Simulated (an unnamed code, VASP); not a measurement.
## Two plane-wave programs on SnO

```
Sn O
1.0
     3.82220    0.00000    0.00000
     0.00000    3.82220    0.00000
     0.00000    0.00000    4.65623
Sn O
2 2
Cartesian
  0.0000 1.9111 1.1435
  1.9111 0.0000 3.5127
  0.0000 0.0000 0.0000
  1.9111 1.9111 0.0000
```

Alike in both runs: task single point; functional LDA; k mesh 10 × 10 × 8; occupations gaussian, width 0.15 eV; no spin polarisation.

```csv
,VASP,unnamed code
version,VASP 6.6.1,unnamed code
potentials or method,"VASP PAW LDA potentials, release 64 (Sn_d, O), cutoff 520 eV","scalar-relativistic, plane waves, PAW"
valence electrons in the cell,40,40
```

```csv
,VASP,unnamed code,unnamed code less VASP
gap on the k mesh at the Fermi level (eV),none,none,-
pressure (GPa),-2.7,-3.2,-0.45
"traceless stress, the component that is largest in VASP (GPa)",1.22,1.23,+0.012
rms of the force components (eV/Å),0.082,0.135,+0.0524
```

LDA's correlation is that of Perdew and Zunger in VASP and of Perdew and Wang (1992) in the unnamed code. Atom by atom the forces differ by 0.052 eV/Å (rms over components). A gap of «none» marks a metal or a gap that the smearing closes.

Cost of the runs:

|  | VASP | unnamed code |
| --- | --- | --- |
| wall time | not given | 13 s |
| run on | 1 core | 1 thread |
| processor | AMD EPYC 9R45 (Zen 5) | AMD EPYC 7R43 (Zen 3) |
| launch command | `mpirun -np 1 vasp_std > vasp.out` | `dft run input.yaml --threads 1 --pin off --max-ram 2048MiB --backend cpu --events-out ev --progress --plain --runs-dir out` |

Each time is that of a single run on a shared host, so it is rough. A run may also have computed things that aren't shown. The unnamed code was a development build.
